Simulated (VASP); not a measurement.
# Ti8CuO16 (a cell with a defect) in VASP: a series of runs

The runs below take Ti8CuO16 (a cell with a defect) through single point, with PBE.

All numbers are computed with VASP 6.6.1; they aren't measurements. Logs are shortened: lines on timing, memory, paths and dates and some standing lists are left out, and cuts for length are marked.

## 1. The cell of the first run

The cell holds a defect, 25 atoms: a = 7.597 Å, b = 7.597 Å, c = 5.545 Å, α = 110.03°, β = 110.03°, γ = 90.00°.

## 2. Single point, PBE, collinear spin

File INCAR:

```
SYSTEM = Ti8CuO16
  PREC = Accurate
  ENCUT = 520
  EDIFF = 1E-6
  ISMEAR = -1
  SIGMA = 0.01
  LREAL = .False.
  LASPH = .True.
  NELM = 200
  ALGO = Normal
  ISIF = 2
  LWAVE = .False.
  LCHARG = .False.
  ISPIN = 2
  MAGMOM = 0.11 0.09 0.1 0.09 0.11 0.09 0.11 0.07 -0.01 -0.01 -0.01 -0.01 -0.01 -0.01 -0.01 -0.01 -0.01 -0.01 -0.01 -0.01 -0.01 -0.01 -0.01 -0.01 0.06
  LORBIT = 11
  NUPDOWN = 1.0
  LMAXMIX = 4
  GGA = PE
  NBANDS = 124
  GGA_COMPAT = .False.
```

File KPOINTS:

```
regular mesh
0
Gamma
  1 1 1
  0 0 0
```

File POSCAR:

```
Ti8CuO16
1.0
    0.0000000000     -7.5970067500      0.0000000000
    7.5970067500      0.0000000000      0.0000000000
   -1.8992516900      1.8992516900      4.8515712600
Ti O Cu
8 16 1
Direct
    0.0042592971     -0.0013855618      0.0081023859
    0.3831490722      0.1179017599      0.5064670017
    0.0010693383      0.5009454261      0.0067077806
    0.3839087180      0.6328609283      0.5071940397
    0.5030062472     -0.0009318414      0.0066540719
    0.8683466095      0.1170589783      0.5058943395
    0.5031534689      0.4977107580      0.0050780825
    0.8686356892      0.6325442229      0.5064249859
    0.4869149988      0.2254052427      0.9163274870
    0.1051141375      0.0997142546      0.4213387424
    0.2761059740      0.0150541730      0.0964995054
    0.4004973823      0.3963172332      0.5916077974
    0.4844350307      0.7248018300      0.9151967748
    0.1040287401      0.6196202954      0.4218119912
    0.2759377513      0.5141260568      0.0987486956
    0.3976050632      0.8980279113      0.5955802733
    0.9875272071      0.2255247746      0.9144896380
    0.6032705954      0.1042947496      0.4174517410
    0.7768023472      0.0172952933      0.0980918199
    0.8817780134      0.3973112032      0.5912103339
    0.9859339694      0.7246301680      0.9136294859
    0.6028242988      0.6130649461      0.4168260521
    0.7768723385      0.5158082397      0.0994231935
    0.8872494746      0.8984299716      0.5963879112
    0.1196725962      0.3819767878      0.5088793236
```

Potentials or basis: VASP PAW PBE potentials, release 64 (Ti_sv, O, Cu).

Command:

```console
cat potpaw_PBE.64/Ti_sv/POTCAR potpaw_PBE.64/O/POTCAR potpaw_PBE.64/Cu/POTCAR > POTCAR
mpirun -np 1 vasp_gam > vasp.out
```

OUTCAR:

```text
SYSTEM = Ti8CuO16
   PREC = Accurate
   ENCUT = 520
   EDIFF = 1E-6
   ISMEAR = -1
   LREAL = .False.
   LASPH = .True.
   NELM = 200
   ISIF = 2
   ISPIN = 2
   LORBIT = 11
   NUPDOWN = 1.0
   GGA = PE

 ion  position               nearest neighbor table
   1  0.004  0.999  0.008-  11 1.95  19 1.95  17 1.96  21 1.96  24 2.00  10 2.01
   2  0.383  0.118  0.506-  16 1.89  18 1.89   9 1.99  11 1.99  10 1.99  12 2.00  25 2.83
   3  0.001  0.501  0.007-  21 1.93  23 1.93  15 1.97  17 1.97  14 2.02  20 2.02
   4  0.384  0.633  0.507-  22 1.89  16 1.90  13 1.98  15 1.99  12 2.00  14 2.01  25 2.77
   5  0.503  0.999  0.007-   9 1.94  11 1.94  19 1.96  13 1.96  18 1.99  16 1.99
   6  0.868  0.117  0.506-  24 1.88  18 1.90  19 1.98  17 1.99  10 2.00  20 2.01  25 2.77
   7  0.503  0.498  0.005-  13 1.95   9 1.95  23 1.96  15 1.96  22 2.00  12 2.01
   8  0.869  0.633  0.506-  22 1.90  24 1.90  23 1.98  21 1.98  20 1.99  14 1.99  25 2.69
   9  0.487  0.225  0.916-   5 1.94   7 1.95   2 1.99
  10  0.105  0.100  0.421-   2 1.99   6 2.00   1 2.01  25 2.02
  11  0.276  0.015  0.096-   5 1.94   1 1.95   2 1.99
  12  0.400  0.396  0.592-   2 2.00   4 2.00   7 2.01  25 2.02
  13  0.484  0.725  0.915-   7 1.95   5 1.96   4 1.98
  14  0.104  0.620  0.422-   8 1.99   4 2.01  25 2.02   3 2.02
  15  0.276  0.514  0.099-   7 1.96   3 1.97   4 1.99
  16  0.398  0.898  0.596-   2 1.89   4 1.90   5 1.99
  17  0.988  0.226  0.914-   1 1.96   3 1.97   6 1.99
  18  0.603  0.104  0.417-   2 1.89   6 1.90   5 1.99
  19  0.777  0.017  0.098-   1 1.95   5 1.96   6 1.98
  20  0.882  0.397  0.591-   8 1.99  25 2.00   6 2.01   3 2.02
  21  0.986  0.725  0.914-   3 1.93   1 1.96   8 1.98
  22  0.603  0.613  0.417-   4 1.89   8 1.90   7 2.00
  23  0.777  0.516  0.099-   3 1.93   7 1.96   8 1.98
  24  0.887  0.898  0.596-   6 1.88   8 1.90   1 2.00
  25  0.120  0.382  0.509-  20 2.00  14 2.02  12 2.02  10 2.02   8 2.69   6 2.77   4 2.77   2 2.83

  LATTYP: Found a base centered monoclinic cell.
 ALAT       =    10.7437899793
 B/A-ratio  =     1.0000000000
 C/A-ratio  =     0.5161543360
 COS(beta)  =    -0.4843512549

  Lattice vectors:

 A1 = (   0.0000000000,  -7.5970067500,   0.0000000000)
 A2 = (   7.5970067500,   0.0000000000,   0.0000000000)
 A3 = (  -1.8992516900,   1.8992516900,   4.8515712600)

Analysis of symmetry for initial positions (statically):
=====================================================================
 Subroutine PRICEL returns:
 Original cell was already a primitive cell.

 Routine SETGRP: Setting up the symmetry group for a
 base centered monoclinic supercell.

 Subroutine GETGRP returns: Found  1 space group operations
 (whereof  1 operations were pure point group operations)
 out of a pool of  4 trial point group operations.

The static configuration has the point symmetry C_1 .

Analysis of symmetry for dynamics (positions and initial velocities):
=====================================================================
 Subroutine PRICEL returns:
 Original cell was already a primitive cell.

 Routine SETGRP: Setting up the symmetry group for a
 base centered monoclinic supercell.

 Subroutine GETGRP returns: Found  1 space group operations
 (whereof  1 operations were pure point group operations)
 out of a pool of  4 trial point group operations.

The dynamic configuration has the point symmetry C_1 .

Analysis of structural, dynamic, and magnetic symmetry:
=====================================================================
 Subroutine PRICEL returns:
 Original cell was already a primitive cell.

 Routine SETGRP: Setting up the symmetry group for a
 base centered monoclinic supercell.

 Subroutine GETGRP returns: Found  1 space group operations
 (whereof  1 operations were pure point group operations)
 out of a pool of  4 trial point group operations.

The overall configuration has the point symmetry C_1 .

 Subroutine INISYM returns: Found  1 space group operations
 (whereof  1 operations are pure point group operations),
 and found     1 'primitive' translations

----------------------------------------------------------------------------------------

                                     Primitive cell

  volume of cell :     280.0061

  direct lattice vectors                    reciprocal lattice vectors
[... 97 lines left out ...]
   NGX,Y,Z   is equivalent  to a cutoff of  13.13, 13.13, 12.59 a.u.
   NGXF,Y,Z  is equivalent  to a cutoff of  26.26, 26.26, 25.18 a.u.
 SYSTEM =  Ti8CuO16
   PREC   = accura    normal or accurate (medium, high low for compatibility)
   ISTART =      0    job   : 0-new  1-cont  2-samecut
   ICHARG =      2    charge: 1-file 2-atom 10-const
   ISPIN  =      2    spin polarized calculation?
   LNONCOLLINEAR =      F non collinear calculations
   LSORBIT =      F    spin-orbit coupling
   LASPH  =      T    aspherical Exc in radial PAW
   ENCUT  =  520.0 eV  38.22 Ry    6.18 a.u.  14.13 14.13 10.31*2*pi/ulx,y,z
   NELM   =    200;   NELMIN=  2; NELMDL= -5     # of ELM steps
   EDIFF  = 0.1E-05   stopping-criterion for ELM
   LREAL  =      F    real-space projection
   EDIFFG = 0.1E-04   stopping-criterion for IOM
   NSW    =      0    number of steps for IOM
   IBRION =     -1    ionic relax: 0-MD 1-quasi-New 2-CG
   NFREE  =      0    steps in history (QN), initial steepest desc. (CG)
   ISIF   =      2    stress and relaxation
   ISYM   =      2    0-nonsym 1-usesym 2-fastsym
   POTIM  = 0.5000    time-step for ionic-motion
   TEBEG  =    0.0;   TEEND  =   0.0 temperature during run
   PSTRESS=    0.0 pullay stress
   NELECT =     203.0000    total number of electrons
   NUPDOWN=       1.0000    fix difference up-down
   EMIN   =  10.00;   EMAX   =-10.00  energy-range for DOS
   EFERMI =   0.00;   METHOD = LEGACY
   ISMEAR =    -1;   SIGMA  =   0.01  broadening in eV -4-tet -1-fermi 0-gaus
   EFERMI_NEDOS =   21; number of points for ismear=-14 and -15
   IALGO  =     38    algorithm
   IMIX   =      4    mixing-type and parameters
     AMIX     =   0.40;   BMIX     =  1.00
     AMIX_MAG =   1.60;   BMIX_MAG =  1.00
  volume/ion in A,a.u.               =      11.20        75.58
  Fermi-wavevector in a.u.,A,eV,Ry     =   1.470678  2.779179 29.427970  2.162895
  Thomas-Fermi vector in A             =   2.585906
   LORBIT       =     11    0 simple, 1 ext, 2 COOP (PROOUT), +10 PAW based schemes
   GGA     = PE    functional components
   LHFCALC =     F    Hartree Fock is set to
   AEXX    =    0.0000 exact exchange contribution
   IVDW    =     0    specifies the selected vdW correction
   LEPSILON=     F    determine dielectric tensor
   LRPA    =     F    only Hartree local field effects (RPA)
 spin polarized calculation
  energy-cutoff  :      520.00
  volume of cell :      280.01
 maximum number of plane-waves:      3769
 NGX is ok and might be reduce to    60

 number of electron     202.9999993 magnetization       0.9999989

 Free energy of the ion-electron system (eV)
  ---------------------------------------------------
  ext. energy  EPLUGINS =         0.00000000
  ---------------------------------------------------
  free energy    TOTEN  =      -217.95426501 eV

  energy without entropy =     -217.95426501  energy(sigma->0) =     -217.95426501

 E-fermi :   5.7221     XC(G=0): -10.9072

 val. band max:        6.0733148491   @ k =   0.0000   0.0000   0.0000
 cond. band min:       6.3652205941   @ k =   0.0000   0.0000   0.0000
 fundamental gap:      0.2919057450
 Fermi energy:         6.3949203165

 spin component 1

 k-point     1 :       0.0000    0.0000    0.0000
  band No.  band energies     occupation
      1     -52.4780      1.00000
      2     -52.4579      1.00000
      3     -52.4557      1.00000
      4     -52.4358      1.00000
      5     -52.4083      1.00000
      6     -52.3903      1.00000
[... 105 lines left out ...]
    112       7.4760      0.00000
    113       7.5078      0.00000
 Fermi energy:         5.7220581491

 spin component 2

 k-point     1 :       0.0000    0.0000    0.0000
  band No.  band energies     occupation
      1     -52.3612      1.00000
      2     -52.3472      1.00000
      3     -52.3442      1.00000
      4     -52.3398      1.00000
      5     -52.2669      1.00000
      6     -52.2488      1.00000
[... 105 lines left out ...]
    112       7.5479      0.00000
    113       7.6113      0.00000
 [bands above 113 left out]

------------------------ aborting loop because EDIFF is reached ----------------------------------------

  FORCE on cell =-STRESS in cart. coord.  units (eV):
  Direction    XX          YY          ZZ          XY          YZ          ZX
  --------------------------------------------------------------------------------------
  -------------------------------------------------------------------------------------
  Total        4.2537174      4.3013360     18.1037485     -0.2924075     -1.4310669      1.2188585
  in kB       24.3395068     24.6119779    103.5885253     -1.6731373     -8.1884759      6.9742325
  external PRESSURE =      50.8466700 kB  Pullay stress =       0.0000000 kB

 VOLUME and BASIS-vectors are now :
 -----------------------------------------------------------------------------
  energy-cutoff  :      520.00
  volume of cell :      280.01
      direct lattice vectors                 reciprocal lattice vectors
     0.000000000 -7.597006750  0.000000000     0.000000000 -0.131630790  0.051529698
     7.597006750  0.000000000  0.000000000     0.131630790  0.000000000  0.051529698
    -1.899251690  1.899251690  4.851571260     0.000000000  0.000000000  0.206118790

 POSITION                                       TOTAL-FORCE (eV/Angst)
 -----------------------------------------------------------------------------------
      7.57109     -0.01697      0.03931        -0.005460     -0.003685      0.002099
     -0.06621     -1.94888      2.45716         0.032898      0.027886      0.000283
      3.79295      0.00462      0.03254        -0.013664      0.000090     -0.002926
      3.84456     -1.95327      2.46069        -0.007640      0.017649      0.000193
      7.57729     -3.80870      0.03228        -0.007145      0.002914     -0.005958
     -0.07152     -5.63601      2.45438         0.028682     -0.010270      0.001475
[... 17 lines left out ...]
      5.69269     -5.60775      2.89342        -0.011428      0.001399     -0.013167
      1.93539      0.05734      2.46886         0.006050     -0.005918     -0.004827
 -----------------------------------------------------------------------------------
    total drift:                               -0.000057      0.000007      0.000778

  FREE ENERGIE OF THE ION-ELECTRON SYSTEM (eV)
  ---------------------------------------------------
  free  energy   TOTEN  =      -217.9542650088 eV

  energy  without entropy=     -217.9542650088  energy(sigma->0) =     -217.95426501

 total charge

# of ion       s       p       d       tot
------------------------------------------
    1        2.211   6.267   1.786  10.264
    2        2.218   6.287   1.805  10.309
    3        2.211   6.264   1.792  10.268
    4        2.218   6.286   1.807  10.311
    5        2.211   6.272   1.782  10.264
    6        2.218   6.285   1.808  10.311
[... 17 lines left out ...]
   24        1.573   3.520   0.000   5.093
   25        0.341   0.367   9.309  10.018
--------------------------------------------------
tot         43.173 106.642  23.688 173.503

 magnetization (x)

# of ion       s       p       d       tot
------------------------------------------
    1        0.001   0.001   0.136   0.139
    2        0.001   0.001   0.111   0.112
    3        0.001   0.001   0.126   0.128
    4        0.001   0.001   0.106   0.108
    5        0.001   0.001   0.137   0.140
    6        0.001   0.001   0.106   0.107
[... 17 lines left out ...]
   24       -0.000  -0.009   0.000  -0.009
   25       -0.000  -0.000   0.051   0.050
--------------------------------------------------
tot          0.001  -0.134   0.998   0.865
```

Wall time 2.9 min (1 thread of Intel Xeon 8481C, shared host); peak memory 0.5 GiB.

Results:

```
Free energy                                           : -217.9543 eV
Pressure                                              : 5.1 GPa
Largest force                                         : 0.043 eV/Å
Net moment                                            : 1.00 μB per cell
Site moments                                          : Ti +0.14, +0.11, +0.13, +0.09 (each value once); O -0.01; Cu +0.05 μB
Valence electrons inside the program's atomic spheres : Ti 10.26, 10.31, 10.27, 10.32 (each value once); O 5.07, 5.06, 5.09 (each value once); Cu 10.02
```

Forces on the atoms (eV/Å):
```
Ti  -0.005 -0.004  0.002
Ti   0.033  0.028  0.000
Ti  -0.014  0.000 -0.003
Ti  -0.008  0.018  0.000
Ti  -0.007  0.003 -0.006
Ti   0.029 -0.010  0.001
Ti  -0.016 -0.007 -0.002
Ti  -0.022 -0.019  0.001
O    0.011  0.003  0.013
O   -0.026  0.005  0.012
O   -0.002  0.004 -0.012
O    0.000 -0.031 -0.008
O    0.001 -0.006  0.026
O    0.023  0.001  0.002
O   -0.004  0.006 -0.022
O    0.001  0.001 -0.011
O    0.013 -0.005  0.027
O   -0.004 -0.002  0.012
O   -0.004  0.002 -0.016
O   -0.002  0.031 -0.007
O    0.005 -0.005  0.018
O    0.005 -0.016  0.006
O   -0.002  0.009 -0.017
O   -0.011  0.001 -0.013
Cu   0.006 -0.006 -0.005
```

Stress tensor (GPa, compression positive):
```
 2.43 -0.17  0.70
-0.17  2.46 -0.82
 0.70 -0.82 10.36
```

Caveat: the k points lie up to 1.28 Å⁻¹ apart, too coarse for converged energies, forces and pressures; the total moment is fixed, so each spin has its own Fermi level and the state may be an excited one.

## 3. Single point, PBE

File INCAR:

```
PREC     = Accurate       # precision mode
ENCUT    = 520            # plane-wave cutoff, eV
EDIFF    = 1E-6           # SCF threshold, eV
ISMEAR   = -1             # smearing method
SIGMA    = 0.01           # smearing width, eV
LREAL    = F              # projectors in reciprocal space
LASPH    = T              # aspherical terms in the spheres
NELM     = 120            # most SCF steps
ALGO     = Normal         # electronic algorithm
ISIF     = 2              # what is computed and relaxed
LWAVE    = F              # write WAVECAR
LCHARG   = T              # write CHGCAR
GGA      = PE             # functional
LELF     = T              # ELF
LVHAR    = T            
NELECT   = 202.0        
NBANDS   = 120            # bands
GGA_COMPAT= F
```

File KPOINTS:

```
Automatic mesh
0
Gamma
  1 1 1
```

File POSCAR:

```
Ti8CuO16
1.0
    0.0000000000     -7.5970067500      0.0000000000
    7.5970067500      0.0000000000      0.0000000000
   -1.8992516900      1.8992516900      4.8515712600
Ti O Cu
8 16 1
Direct
   -0.0122494994     -0.0046370187     -0.0065152118
    0.3761357393      0.1218503632      0.4932685549
   -0.0112187839      0.5106350782     -0.0064427803
    0.3736656508      0.6241393627      0.4911623274
    0.5038725830     -0.0047422299     -0.0066555601
    0.8737624321      0.1241526631      0.4953215938
    0.5040259701      0.5116090066     -0.0064537006
    0.8753013244      0.6225335852      0.4932055221
    0.4988435965      0.2263572273      0.9069376231
    0.0977256777      0.1193522856      0.4000438697
    0.2725008818     -0.0001448888      0.0798245957
    0.3791095053      0.4010208978      0.5867026437
    0.4960139322      0.7260832446      0.9015349596
    0.0971518996      0.6180574432      0.4020873509
    0.2704410776      0.5170518306      0.0794318891
    0.3804384153      0.9005866674      0.5861465037
    0.9820993605      0.2283299011      0.9073299700
    0.5981171531      0.1181623129      0.4005494922
    0.7727993703      0.0035590945      0.0850796603
    0.8808088089      0.4015785363      0.5848742435
    0.9872823517      0.7272595095      0.9041929145
    0.5973603950      0.6159702205      0.4010362608
    0.7716864705      0.5109763066      0.0824866302
    0.8825868228      0.9013238485      0.5854395046
    0.2613588224      0.2371281247      0.9921184192
```

Potentials or basis: VASP PAW PBE potentials, release 64 (Ti_sv, O, Cu).

Command:

```console
cat potpaw_PBE.64/Ti_sv/POTCAR potpaw_PBE.64/O/POTCAR potpaw_PBE.64/Cu/POTCAR > POTCAR
mpirun -np 1 vasp_gam > vasp.out
```

It took 91 s on 1 thread of Intel Xeon 8481C, shared host; peak memory 0.36 GiB.

Results (log left out):

```yaml
Free_energy: -224.0550 eV
Largest_force: 0.053 eV/Å
```

Forces in eV/Å, atoms in the order of the input:
```
Ti   0.010 -0.030  0.000
Ti   0.015  0.010 -0.006
Ti  -0.039 -0.036 -0.002
Ti   0.014  0.013 -0.010
Ti  -0.002  0.002  0.004
Ti   0.024  0.010  0.008
Ti  -0.032  0.015  0.003
Ti   0.019  0.016  0.002
O    0.018 -0.036  0.015
O    0.008 -0.019  0.029
O   -0.033  0.013 -0.016
O   -0.018  0.008 -0.027
O    0.023 -0.008  0.015
O    0.005 -0.023  0.028
O    0.021  0.007 -0.017
O   -0.019  0.010 -0.018
O    0.012  0.023  0.016
O    0.007 -0.012  0.018
O   -0.012  0.021 -0.018
O   -0.023  0.005 -0.025
O    0.028 -0.007  0.014
O    0.004 -0.020  0.025
O   -0.007  0.027 -0.016
O   -0.028  0.004 -0.024
Cu   0.004  0.007  0.002
```

Levels at points of the mesh, in eV from the Fermi level:
| k point | band 99 | band 100 | band 101 | band 102 | band 103 | band 104 |
| --- | --- | --- | --- | --- | --- | --- |
| (0.00, 0.00, 0.00) | -1.65 | -1.62 | -0.37 | 0.55 | 0.93 | 1.13 |

Caveat: the k points lie up to 1.28 Å⁻¹ apart, too coarse for converged energies, forces and pressures; the cell carries a net charge on a neutralising background, which shifts energy and pressure; the cell is charged against a uniform background, so pressure and absolute levels hang on convention.
